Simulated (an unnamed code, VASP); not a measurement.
# One calculation of ZnS, two programs

Contents of POSCAR:

```
ZnS
1.0
    0.0000000000      2.7046490548      2.7046490548
    2.7046490548      0.0000000000      2.7046490548
    2.7046490548      2.7046490548      0.0000000000
Zn S
1 1
Direct
    0.0000000000      0.0000000000      0.0000000000
    0.7500000000      0.7500000000      0.7500000000
```

The input INCAR.step1:

```
SYSTEM = ZnS
  PREC = Accurate
  ENCUT = 520
  EDIFF = 1E-5
  ISMEAR = 0
  SIGMA = 0.05
  LREAL = .FALSE.
  LASPH = .TRUE.
  NELM = 60
  ALGO = Normal
  ISIF = 2
  LWAVE = .TRUE.
  NBANDS = 16
  GGA = PE
```

INCAR.step2

```
SYSTEM = ZnS
  PREC = Accurate
  ENCUT = 520
  EDIFF = 1E-6
  ISMEAR = 0
  SIGMA = 0.05
  LREAL = .FALSE.
  LASPH = .TRUE.
  NELM = 60
  ALGO = Normal
  ISIF = 2
  LWAVE = .FALSE.
  LCHARG = .TRUE.
  METAGGA = R2SCAN
  LHFCALC = .TRUE.
  AEXX = 0.5
  LMIXTAU = .TRUE.
  PRECFOCK = Normal
  LELF = .TRUE.
  LVHAR = .TRUE.
  NBANDS = 16
  ISTART = 1
```

The input KPOINTS:

```
regular mesh
0
G
  4 4 4
  0 0 0
```

Input for the unnamed code:

```yaml
crystal:
  lattice:
    - [0.0, 2.7046490548, 2.7046490548]
    - [2.7046490548, 0.0, 2.7046490548]
    - [2.7046490548, 2.7046490548, 0.0]
  atoms:
    - { symbol: Zn, position: [0.0, 0.0, 0.0] }
    - { symbol: S, position: [0.75, 0.75, 0.75] }
basis:
  ecutwfc: 500
  ecutrho_ratio: 4
kpoints:
  mp_grid: { grid: [4, 4, 4] }
hamiltonian:
  xc: r2scan50
scf:
  occupations: { method: gaussian, width: 0.05 }
  n_extra_bands: 9
output:
  forces: true
  stress: true
  eigenvalues: true
  populations: true
  dos: { projected: true, de: 0.02 }
```

Alike in both runs: task single point; functional r2SCAN50; k mesh 4 × 4 × 4; occupations gaussian, width 0.05 eV; no spin polarisation.

|  | VASP | unnamed code |
| --- | --- | --- |
| version | VASP 6.6.1 | unnamed code |
| potentials or method | VASP PAW PBE potentials, release 64 (Zn, S) | scalar-relativistic, plane waves, PAW |
| plane-wave cutoff (eV) | 520 | 500 |
| valence electrons in the cell | 18 | 18 |

```csv
,VASP,unnamed code,unnamed code less VASP
gap on the k mesh at the Fermi level (eV),6.15,6.10,-0.051
least direct gap on the mesh (eV),6.15,6.10,-0.051
pressure (GPa),-0.8,-0.4,+0.46
```

VASP's potentials were made for PBE, not for r2SCAN50. The functional is the same, so the differences come from potentials, cutoffs and numerics. The unnamed code's warnings: stress exchange threshold loose, stress scf threshold loose.

The k mesh is coarse, so the values compare programs but aren't converged.

Cost of the runs:

- unnamed code: 5.6 s of wall time on 4 threads of an Arm Neoverse V2, started by `dft run input.yaml --threads 4 --pin off --max-ram 8192MiB --backend cpu --events-out ev --progress --plain --runs-dir out`.

Each run was timed once on a shared host, so it is rough. A time includes anything else that the run computed. The unnamed code was a development build.
